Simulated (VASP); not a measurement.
# La3Ta (Pm-3m) in VASP: single point with PBE

Aim: the single point of La3Ta with PBE.

All numbers are computed with VASP 6.6.1; they aren't measurements. Logs are shortened: lines on timing, memory, paths and dates and some standing lists are left out, and cuts for length are marked.

### Step 1. The cell of the first run

It takes space group Pm-3m (No. 221, cubic). The conventional cell has a = 4.974 Å, b = 4.974 Å, c = 4.974 Å, α = 90.00°, β = 90.00°, γ = 90.00°. Ta (site symmetry m-3m) has 12 La at 3.52 Å within 4.6 Å. Within 4.6 Å of La (site symmetry 4/mmm) lie 4 Ta at 3.52 Å and 8 La at 3.52 Å.

### Step 2. Single point, PBE

INCAR reads:

```
SYSTEM = La3Ta
PREC = Accurate
ENCUT = 500
EDIFF = 1E-6
ISMEAR = 0
SIGMA = 0.1
LREAL = .False.
LASPH = .True.
NELM = 200
ALGO = Normal
ISIF = 2
LWAVE = .False.
LCHARG = .True.
GGA = PE
LELF = .True.
LVHAR = .True.
NBANDS = 30
GGA_COMPAT = .False.
LMAXMIX = 6
```

KPOINTS reads:

```
Automatic mesh
0
Gamma
  4 4 4
  0 0 0
```

POSCAR reads:

```
La3Ta
1.0
    4.9742558877      0.0000000000      0.0000000000
    0.0000000000      4.9742558877      0.0000000000
    0.0000000000      0.0000000000      4.9742558877
Ta La
1 3
Direct
    0.0000000000      0.0000000000      0.0000000000
    0.0000000000      0.5000000000      0.5000000000
    0.5000000000      0.0000000000      0.5000000000
    0.5000000000      0.5000000000      0.0000000000
```

Potentials or basis: VASP PAW PBE potentials, release 64 (Ta_pv, La).

Launch:

```bash
cat potpaw_PBE.64/Ta_pv/POTCAR potpaw_PBE.64/La/POTCAR > POTCAR
mpirun -np 1 vasp_std > vasp.out
```

OUTCAR:

```text
SYSTEM = La3Ta
   PREC = Accurate
   ENCUT = 500
   EDIFF = 1E-6
   ISMEAR = 0
   LREAL = .False.
   LASPH = .True.
   NELM = 200
   ISIF = 2
   GGA = PE

 ion  position               nearest neighbor table
   1  0.000  0.000  0.000-   2 3.52   3 3.52   4 3.52   2 3.52   3 3.52   2 3.52   4 3.52   2 3.52
                             3 3.52   4 3.52   3 3.52   4 3.52
   2  0.000  0.500  0.500-   1 3.52   3 3.52   4 3.52   1 3.52   4 3.52   1 3.52   3 3.52   1 3.52
                             3 3.52   4 3.52   4 3.52   3 3.52
   3  0.500  0.000  0.500-   1 3.52   2 3.52   4 3.52   1 3.52   4 3.52   2 3.52   4 3.52   4 3.52
                             1 3.52   2 3.52   1 3.52   2 3.52
   4  0.500  0.500  0.000-   1 3.52   2 3.52   3 3.52   2 3.52   3 3.52   1 3.52   3 3.52   3 3.52
                             1 3.52   2 3.52   2 3.52   1 3.52

  LATTYP: Found a simple cubic cell.
 ALAT       =     4.9742558877

  Lattice vectors:

 A1 = (   4.9742558877,   0.0000000000,   0.0000000000)
 A2 = (   0.0000000000,   4.9742558877,   0.0000000000)
 A3 = (   0.0000000000,   0.0000000000,   4.9742558877)

Analysis of symmetry for initial positions (statically):
=====================================================================
 Subroutine PRICEL returns:
 Original cell was already a primitive cell.

 Routine SETGRP: Setting up the symmetry group for a
 simple cubic supercell.

 Subroutine GETGRP returns: Found 48 space group operations
 (whereof 48 operations were pure point group operations)
 out of a pool of 48 trial point group operations.

The static configuration has the point symmetry O_h .

Analysis of symmetry for dynamics (positions and initial velocities):
=====================================================================
 Subroutine PRICEL returns:
 Original cell was already a primitive cell.

 Routine SETGRP: Setting up the symmetry group for a
 simple cubic supercell.

 Subroutine GETGRP returns: Found 48 space group operations
 (whereof 48 operations were pure point group operations)
 out of a pool of 48 trial point group operations.

The dynamic configuration has the point symmetry O_h .

 Subroutine INISYM returns: Found 48 space group operations
 (whereof 48 operations are pure point group operations),
 and found     1 'primitive' translations

----------------------------------------------------------------------------------------

                                     Primitive cell

  volume of cell :     123.0791

  direct lattice vectors                    reciprocal lattice vectors
[... 72 lines left out ...]
   LSORBIT =      F    spin-orbit coupling
   LASPH  =      T    aspherical Exc in radial PAW
   ENCUT  =  500.0 eV  36.75 Ry    6.06 a.u.   9.07  9.07  9.07*2*pi/ulx,y,z
   NELM   =    200;   NELMIN=  2; NELMDL= -5     # of ELM steps
   EDIFF  = 0.1E-05   stopping-criterion for ELM
   LREAL  =      F    real-space projection
[... 7 lines left out ...]
   TEBEG  =    0.0;   TEEND  =   0.0 temperature during run
   PSTRESS=    0.0 pullay stress
   NELECT =      44.0000    total number of electrons
   NUPDOWN=      -1.0000    fix difference up-down
   EMIN   =  10.00;   EMAX   =-10.00  energy-range for DOS
   EFERMI =   0.00;   METHOD = LEGACY
   ISMEAR =     0;   SIGMA  =   0.10  broadening in eV -4-tet -1-fermi 0-gaus
   EFERMI_NEDOS =   21; number of points for ismear=-14 and -15
   IALGO  =     38    algorithm
   IMIX   =      4    mixing-type and parameters
     AMIX     =   0.40;   BMIX     =  1.00
     AMIX_MAG =   1.60;   BMIX_MAG =  1.00
  volume/ion in A,a.u.               =      30.77       207.64
  Fermi-wavevector in a.u.,A,eV,Ry     =   1.161888  2.195650 18.367644  1.349984
  Thomas-Fermi vector in A             =   2.298455
   LORBIT       =      0    0 simple, 1 ext, 2 COOP (PROOUT), +10 PAW based schemes
   GGA     = PE    functional components
   LHFCALC =     F    Hartree Fock is set to
   AEXX    =    0.0000 exact exchange contribution
   IVDW    =     0    specifies the selected vdW correction
   LEPSILON=     F    determine dielectric tensor
   LRPA    =     F    only Hartree local field effects (RPA)
 non-spin polarized calculation
 Gauss-broadening in eV      SIGMA  =   0.10
  energy-cutoff  :      500.00
  volume of cell :      123.08
 maximum number of plane-waves:      3178
   NGX = 19   NGY = 19   NGZ = 19

 number of electron      44.0000009 magnetization

 Free energy of the ion-electron system (eV)
  ---------------------------------------------------
  ext. energy  EPLUGINS =         0.00000000
  ---------------------------------------------------
  free energy    TOTEN  =       -24.63975075 eV

  energy without entropy =      -24.59389613  energy(sigma->0) =      -24.61682344

 E-fermi :   7.9980     XC(G=0): -10.2776

 val. band max:        7.9813348901   @ k =   0.5000   0.5000   0.2500
 cond. band min:       8.0290111471   @ k =   0.5000   0.2500   0.0000
 fundamental gap:      0.0476762570
 Fermi energy:         7.9980467919

 k-point     1 :       0.0000    0.0000    0.0000
  band No.  band energies     occupation
      1     -26.6549      2.00000
      2     -26.6549      2.00000
      3     -26.6549      2.00000
      4     -24.6382      2.00000
      5     -24.2380      2.00000
      6     -24.2380      2.00000
[... 319 lines left out ...]
     29       9.5392      0.00000
     30       9.5393      0.00000

------------------------ aborting loop because EDIFF is reached ----------------------------------------

  FORCE on cell =-STRESS in cart. coord.  units (eV):
  Direction    XX          YY          ZZ          XY          YZ          ZX
  --------------------------------------------------------------------------------------
  -------------------------------------------------------------------------------------
  Total       -0.4637802     -0.4637802     -0.4637802     -0.0000000      0.0000000     -0.0000000
  in kB       -6.0372390     -6.0372390     -6.0372390     -0.0000000      0.0000000     -0.0000000
  external PRESSURE =      -6.0372390 kB  Pullay stress =       0.0000000 kB

 VOLUME and BASIS-vectors are now :
 -----------------------------------------------------------------------------
  energy-cutoff  :      500.00
  volume of cell :      123.08
      direct lattice vectors                 reciprocal lattice vectors
     4.974255888  0.000000000  0.000000000     0.201035094  0.000000000  0.000000000
     0.000000000  4.974255888  0.000000000     0.000000000  0.201035094  0.000000000
     0.000000000  0.000000000  4.974255888     0.000000000  0.000000000  0.201035094

 POSITION                                       TOTAL-FORCE (eV/Angst)
 -----------------------------------------------------------------------------------
      0.00000      0.00000      0.00000         0.000000      0.000000      0.000000
      0.00000      2.48713      2.48713         0.000000      0.000000      0.000000
      2.48713      0.00000      2.48713         0.000000      0.000000      0.000000
      2.48713      2.48713      0.00000         0.000000      0.000000      0.000000
 -----------------------------------------------------------------------------------
    total drift:                                0.000000      0.000000      0.000000

  FREE ENERGIE OF THE ION-ELECTRON SYSTEM (eV)
  ---------------------------------------------------
  free  energy   TOTEN  =       -24.6397507460 eV

  energy  without entropy=      -24.5938961345  energy(sigma->0) =      -24.61682344
```

OSZICAR:

```text
N       E                     dE             d eps       ncg     rms          rms(c)
DAV:   1     0.563348206955E+03    0.56335E+03   -0.15921E+04   608   0.201E+03
DAV:   2     0.754441767641E+02   -0.48790E+03   -0.47685E+03   832   0.435E+02
DAV:   3    -0.149430247708E+02   -0.90387E+02   -0.87971E+02   982   0.204E+02
DAV:   4    -0.260580412433E+02   -0.11115E+02   -0.10789E+02  1146   0.698E+01
DAV:   5    -0.276093441167E+02   -0.15513E+01   -0.14992E+01  1200   0.251E+01    0.103E+01
DAV:   6    -0.274713470370E+02    0.13800E+00   -0.64567E+01  1000   0.227E+01    0.102E+01
DAV:   7    -0.247109647454E+02    0.27604E+01   -0.37651E+01  1024   0.207E+01    0.428E+00
DAV:   8    -0.247360841076E+02   -0.25119E-01   -0.36848E+00   968   0.976E+00    0.200E+00
DAV:   9    -0.246373777345E+02    0.98706E-01   -0.39867E-01  1024   0.324E+00    0.497E-01
DAV:  10    -0.246399610500E+02   -0.25833E-02   -0.83517E-02  1080   0.141E+00    0.255E-01
DAV:  11    -0.246395374710E+02    0.42358E-03   -0.44294E-03  1168   0.440E-01    0.152E-01
DAV:  12    -0.246397527312E+02   -0.21526E-03   -0.74846E-04  1112   0.186E-01    0.562E-02
DAV:  13    -0.246397530634E+02   -0.33221E-06   -0.14136E-04  1184   0.740E-02    0.204E-02
DAV:  14    -0.246397596674E+02   -0.66039E-05   -0.35318E-05  1120   0.330E-02    0.177E-02
DAV:  15    -0.246397509744E+02    0.86929E-05   -0.30860E-05   936   0.219E-02    0.170E-03
DAV:  16    -0.246397507460E+02    0.22846E-06   -0.10779E-06   584   0.103E-02
   1 F= -.24639751E+02 E0= -.24616823E+02  d E =-.458546E-01
```

Run time: 60 s. Hardware: 1 thread of Intel Xeon 8481C, shared host; peak memory 0.22 GiB.

Results:

```yaml
Free_energy: -24.6398 eV
Pressure: -0.6 GPa
Band_gap_on_the_k_mesh: zero (bands 22 and 23 overlap by 0.85 eV)
```

Caveat: spin-orbit coupling is left out, which moves the levels of the heavy elements.

The gap in the log of VASP goes by the Fermi energy; the results here count the filled bands.